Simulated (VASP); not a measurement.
# Rh (Fm-3m) in VASP: single point with LDA

Aim: the single point of Rh with LDA.

All numbers are computed with VASP 6.6.1; they aren't measurements. Logs are shortened: lines on timing, memory, paths and dates and some standing lists are left out, and cuts for length are marked.

## Step 1: The cell of the first run

Symmetry: Fm-3m, No. 225, cubic system. Conventional cell: a = 3.754 Å, b = 3.754 Å, c = 3.754 Å, α = 90.00°, β = 90.00°, γ = 90.00°. Rh (site symmetry m-3m) has 12 Rh at 2.65 Å within 3.5 Å.

## Step 2: Single point, LDA

The input, POSCAR:

```
Rh
1.0
    0.0000000000      1.8769563056      1.8769563056
    1.8769563056      0.0000000000      1.8769563056
    1.8769563056      1.8769563056      0.0000000000
Rh
1
Direct
    0.0000000000      0.0000000000      0.0000000000
```

The input, INCAR.step1:

```
PREC = Accurate ; ENCUT = 400
EDIFF = 1E-6 ; ISMEAR = 0
SIGMA = 0.05 ; LREAL = False
LASPH = True ; NELM = 120
ALGO = Normal ; ISIF = 2
LWAVE = False ; LCHARG = True
LMAXMIX = 4 ; GGA = CA
NBANDS = 14 ; GGA_COMPAT = False
NEDOS = 2001 ; LORBIT = 11
```

The input, KPOINTS.step1:

```
Automatic mesh
0
Gamma
  18 18 18
```

The input, INCAR.step2:

```
PREC = Accurate ; ENCUT = 400
EDIFF = 1E-6 ; ISMEAR = -5
SIGMA = 0.05 ; LREAL = False
LASPH = True ; NELM = 120
ALGO = Normal ; ISIF = 2
LWAVE = False ; LCHARG = False
LMAXMIX = 4 ; GGA = CA
LORBIT = 11 ; NEDOS = 1001
ICHARG = 11 ; GGA_COMPAT = False
```

The input, KPOINTS.step2:

```
Automatic mesh
0
Gamma
  27 27 27
```

Potentials or basis: VASP PAW LDA potentials, release 64 (Rh_pv).

Run with:

```sh
> cat potpaw_LDA.64/Rh_pv/POTCAR > POTCAR
> cp INCAR.step1 INCAR
> cp KPOINTS.step1 KPOINTS
> mpirun -np 1 vasp_std > vasp.out
> cp INCAR.step2 INCAR
> cp KPOINTS.step2 KPOINTS
> mpirun -np 1 vasp_std > vasp.out
```

OUTCAR:

```text
PREC = Accurate
   ENCUT = 400
   EDIFF = 1E-6
   ISMEAR = -5
   LREAL = False
   LASPH = True
   NELM = 120
   ISIF = 2
   GGA = CA
   LORBIT = 11
   ICHARG = 11

 ion  position               nearest neighbor table
   1  0.000  0.000  0.000-

  LATTYP: Found a face centered cubic cell.
 ALAT       =     3.7539126112

  Lattice vectors:

 A1 = (   0.0000000000,   1.8769563056,   1.8769563056)
 A2 = (   1.8769563056,   0.0000000000,   1.8769563056)
 A3 = (   1.8769563056,   1.8769563056,   0.0000000000)

Analysis of symmetry for initial positions (statically):
=====================================================================
 Subroutine PRICEL returns:
 Original cell was already a primitive cell.

 Routine SETGRP: Setting up the symmetry group for a
 face centered cubic supercell.

 Subroutine GETGRP returns: Found 48 space group operations
 (whereof 48 operations were pure point group operations)
 out of a pool of 48 trial point group operations.

The static configuration has the point symmetry O_h .

Analysis of symmetry for dynamics (positions and initial velocities):
=====================================================================
 Subroutine PRICEL returns:
 Original cell was already a primitive cell.

 Routine SETGRP: Setting up the symmetry group for a
 face centered cubic supercell.

 Subroutine GETGRP returns: Found 48 space group operations
 (whereof 48 operations were pure point group operations)
 out of a pool of 48 trial point group operations.

The dynamic configuration has the point symmetry O_h .

 Subroutine INISYM returns: Found 48 space group operations
 (whereof 48 operations are pure point group operations),
 and found     1 'primitive' translations

----------------------------------------------------------------------------------------

                                     Primitive cell

  volume of cell :      13.2249

  direct lattice vectors                    reciprocal lattice vectors
     0.000000000  1.876956306  1.876956306    -0.266388727  0.266388727  0.266388727
     1.876956306  0.000000000  1.876956306     0.266388727 -0.266388727  0.266388727
     1.876956306  1.876956306  0.000000000     0.266388727  0.266388727 -0.266388727

  length of vectors
     2.654417063  2.654417063  2.654417063     0.461398809  0.461398809  0.461398809

  position of ions in fractional coordinates (direct lattice)
     0.000000000  0.000000000  0.000000000

  ion indices of the primitive-cell ions
   primitive index   ion index
                 1           1

----------------------------------------------------------------------------------------

 KPOINTS: Automatic mesh

Automatic generation of k-mesh.
 Grid dimensions read from file:
 generate k-points for:   27   27   27

 Generating k-lattice:

  Cartesian coordinates                     Fractional coordinates (reciprocal lattice)
    -0.009866249  0.009866249  0.009866249     0.037037037  0.000000000  0.000000000
     0.009866249 -0.009866249  0.009866249     0.000000000  0.037037037  0.000000000
     0.009866249  0.009866249 -0.009866249     0.000000000  0.000000000  0.037037037

  Length of vectors
     0.017088845  0.017088845  0.017088845

  Shift w.r.t. Gamma in fractional coordinates (k-lattice)
     0.000000000  0.000000000  0.000000000

 TETIRR: Found   2653 inequivalent tetrahedra from   118098

 Subroutine IBZKPT returns following result:
 ===========================================

 Found    560 irreducible k-points:

 Following reciprocal coordinates:
            Coordinates               Weight
  0.000000  0.000000  0.000000      1.000000
  0.037037  0.000000  0.000000      8.000000
  0.074074  0.000000  0.000000      8.000000
  0.111111  0.000000  0.000000      8.000000
  0.148148  0.000000  0.000000      8.000000
  0.185185  0.000000  0.000000      8.000000
[... 16 lines left out ...]
  0.333333  0.037037  0.000000     24.000000
  0.370370  0.037037  0.000000     24.000000
 [... further k-points ...]
   k-points           NKPTS =    560   k-points in BZ     NKDIM =    560   number of bands    NBANDS=     11
   number of dos      NEDOS =   1001   number of ions     NIONS =      1
   total plane-waves  NPLWV =   5832
   dimension x,y,z NGX =    18 NGY =   18 NGZ =   18
   dimension x,y,z NGXF=    36 NGYF=   36 NGZF=   36
   ions per type =               1
   NGX,Y,Z   is equivalent  to a cutoff of  11.27, 11.27, 11.27 a.u.
   NGXF,Y,Z  is equivalent  to a cutoff of  22.55, 22.55, 22.55 a.u.
 SYSTEM =  unknown system
   PREC   = accura    normal or accurate (medium, high low for compatibility)
   ISTART =      0    job   : 0-new  1-cont  2-samecut
   ICHARG =     11    charge: 1-file 2-atom 10-const
   ISPIN  =      1    spin polarized calculation?
   LNONCOLLINEAR =      F non collinear calculations
   LSORBIT =      F    spin-orbit coupling
   LASPH  =      T    aspherical Exc in radial PAW
   ENCUT  =  400.0 eV  29.40 Ry    5.42 a.u.   4.33  4.33  4.33*2*pi/ulx,y,z
   NELM   =    120;   NELMIN=  2; NELMDL=  0     # of ELM steps
   EDIFF  = 0.1E-05   stopping-criterion for ELM
   LREAL  =      F    real-space projection
   EDIFFG = 0.1E-04   stopping-criterion for IOM
   NSW    =      0    number of steps for IOM
   IBRION =     -1    ionic relax: 0-MD 1-quasi-New 2-CG
   NFREE  =      0    steps in history (QN), initial steepest desc. (CG)
   ISIF   =      2    stress and relaxation
   ISYM   =      2    0-nonsym 1-usesym 2-fastsym
   POTIM  = 0.5000    time-step for ionic-motion
   TEBEG  =    0.0;   TEEND  =   0.0 temperature during run
   PSTRESS=    0.0 pullay stress
   NELECT =      15.0000    total number of electrons
   NUPDOWN=      -1.0000    fix difference up-down
   EMIN   =  10.00;   EMAX   =-10.00  energy-range for DOS
   EFERMI =   0.00;   METHOD = LEGACY
   ISMEAR =    -5;   SIGMA  =   0.05  broadening in eV -4-tet -1-fermi 0-gaus
   EFERMI_NEDOS =   21; number of points for ismear=-14 and -15
   IALGO  =     38    algorithm
   IMIX   =      4    mixing-type and parameters
     AMIX     =   0.40;   BMIX     =  1.00
     AMIX_MAG =   1.60;   BMIX_MAG =  1.00
  volume/ion in A,a.u.               =      13.22        89.25
  Fermi-wavevector in a.u.,A,eV,Ry     =   1.707292  3.226314 39.658878  2.914845
  Thomas-Fermi vector in A             =   2.786171
   LORBIT       =     11    0 simple, 1 ext, 2 COOP (PROOUT), +10 PAW based schemes
   GGA     = CA    functional components
   LHFCALC =     F    Hartree Fock is set to
   AEXX    =    0.0000 exact exchange contribution
   IVDW    =     0    specifies the selected vdW correction
   LEPSILON=     F    determine dielectric tensor
   LRPA    =     F    only Hartree local field effects (RPA)
 non-spin polarized calculation
 Fermi weights with tetrahedron method with Bloechl corrections
  energy-cutoff  :      400.00
  volume of cell :       13.22
 maximum number of plane-waves:       259
 NGX is ok and might be reduce to    18

 number of electron      15.0000011 magnetization

 Free energy of the ion-electron system (eV)
  ---------------------------------------------------
  ext. energy  EPLUGINS =         0.00000000
  ---------------------------------------------------
  free energy    TOTEN  =        -8.68252433 eV

  energy without entropy =       -8.68252433  energy(sigma->0) =       -8.68252433

 E-fermi :  12.4430     XC(G=0): -14.6014

 val. band max:       12.6239196599   @ k =   0.4444   0.0000   0.0000
 cond. band min:      12.4144298889   @ k =   0.2963   0.2963   0.0000
 fundamental gap:     -0.2094897709
 Fermi energy:        12.4430080072

 k-point     1 :       0.0000    0.0000    0.0000
  band No.  band energies     occupation
      1     -33.7926      2.00000
      2     -33.7926      2.00000
      3     -33.7926      2.00000
      4       4.1241      2.00000
      5       9.1398      2.00000
      6       9.1398      2.00000
      7       9.1398      2.00000
      8      11.3985      2.00000
      9      11.3985      2.00000
     10      28.3548      0.00000
     11      32.6927      0.00000

 k-point     2 :       0.0370    0.0000    0.0000
  band No.  band energies     occupation
      1     -33.8045      2.00000
      2     -33.7941      2.00000
      3     -33.7941      2.00000
      4       4.1821      2.00000
      5       9.1126      2.00000
      6       9.1633      2.00000
      7       9.1633      2.00000
      8      11.3845      2.00000
      9      11.3845      2.00000
     10      28.4436      0.00000
     11      32.6932      0.00000

 k-point     3 :       0.0741    0.0000    0.0000
  band No.  band energies     occupation
      1     -33.8392      2.00000
      2     -33.7988      2.00000
      3     -33.7988      2.00000
      4       4.3529      2.00000
      5       9.0374      2.00000
      6       9.2301      2.00000
      7       9.2301      2.00000
      8      11.3475      2.00000
      9      11.3475      2.00000
     10      28.6986      0.00000
     11      32.6886      0.00000

 k-point     4 :       0.1111    0.0000    0.0000
  band No.  band energies     occupation
      1     -33.8954      2.00000
      2     -33.8063      2.00000
      3     -33.8063      2.00000
      4       4.6255      2.00000
      5       8.9317      2.00000
      6       9.3281      2.00000
      7       9.3281      2.00000
      8      11.3024      2.00000
      9      11.3024      2.00000
     10      29.0840      0.00000
     11      31.8474      0.00000

 k-point     5 :       0.1481    0.0000    0.0000
  band No.  band energies     occupation
      1     -33.9683      2.00000
      2     -33.8158      2.00000
      3     -33.8158      2.00000
      4       4.9778      2.00000
      5       8.8276      2.00000
      6       9.4349      2.00000
      7       9.4349      2.00000
      8      11.2761      2.00000
      9      11.2761      2.00000
     10      29.5319      0.00000
     11      30.7811      0.00000
[... 211 lines left out ...]
 k-point    21 :       0.2593    0.0370    0.0000
  band No.  band energies     occupation
      1     -34.2188      2.00000
      2     -33.8609      2.00000
      3     -33.8473      2.00000
      4       5.9761      2.00000
      5       8.9065      2.00000
      6       9.5373      2.00000
      7       9.5766      2.00000
      8      11.3892      2.00000
      9      11.7454      2.00000
     10      27.9098      0.00000
     11      30.2034      0.00000

 k-point    22 :       0.2963    0.0370    0.0000
  band No.  band energies     occupation
      1     -34.3162      2.00000
      2     -33.8739      2.00000
      3     -33.8614      2.00000
      4       6.1438      2.00000
      5       9.2926      2.00000
      6       9.4727      2.00000
      7       9.5162      2.00000
      8      11.6859      2.00000
      9      11.9949      2.00000
     10      26.7782      0.00000
     11      29.9084      0.00000

 k-point    23 :       0.3333    0.0370    0.0000
  band No.  band energies     occupation
      1     -34.4075      2.00000
      2     -33.8860      2.00000
      3     -33.8752      2.00000
      4       6.1830      2.00000
      5       9.3335      2.00000
      6       9.4266      2.00000
      7       9.9272      2.00000
      8      12.0506      2.02650
      9      12.2779      1.72641
     10      25.6046      0.00000
     11      29.4326      0.00000

 k-point    24 :       0.3704    0.0370    0.0000
  band No.  band energies     occupation
      1     -34.4889      2.00000
      2     -33.8961      2.00000
      3     -33.8881      2.00000
      4       6.1479      2.00000
      5       9.2293      2.00000
      6       9.3285      2.00000
      7      10.6326      2.00000
      8      12.4590      1.16316
      9      12.5584      0.07118
     10      24.4138      0.00000
     11      28.9324      0.00000

 [... further k-points ...]
[... 5 lines left out ...]
  --------------------------------------------------------------------------------------
  -------------------------------------------------------------------------------------
  Total       -0.0399843     -0.0399843     -0.0399843     -0.0000000      0.0000000      0.0000000
  in kB       -4.8440369     -4.8440369     -4.8440369     -0.0000000      0.0000000      0.0000000
  external PRESSURE =      -4.8440369 kB  Pullay stress =       0.0000000 kB

 VOLUME and BASIS-vectors are now :
 -----------------------------------------------------------------------------
  energy-cutoff  :      400.00
  volume of cell :       13.22
      direct lattice vectors                 reciprocal lattice vectors
     0.000000000  1.876956306  1.876956306    -0.266388727  0.266388727  0.266388727
     1.876956306  0.000000000  1.876956306     0.266388727 -0.266388727  0.266388727
     1.876956306  1.876956306  0.000000000     0.266388727  0.266388727 -0.266388727

 POSITION                                       TOTAL-FORCE (eV/Angst)
 -----------------------------------------------------------------------------------
      0.00000      0.00000      0.00000         0.000000      0.000000      0.000000
 -----------------------------------------------------------------------------------
    total drift:                                0.000000     -0.000000      0.000000

  FREE ENERGIE OF THE ION-ELECTRON SYSTEM (eV)
  ---------------------------------------------------
  free  energy   TOTEN  =        -8.6825243346 eV

  energy  without entropy=       -8.6825243346  energy(sigma->0) =       -8.68252433

 total charge

# of ion       s       p       d       tot
------------------------------------------
    1        0.433   6.331   7.097  13.861
```

Wall time 42 s (1 thread of Intel Xeon (Emerald Rapids), shared host); peak memory 0.17 GiB.

What came out:

* Valence electrons inside the program's atomic spheres: Rh 13.86
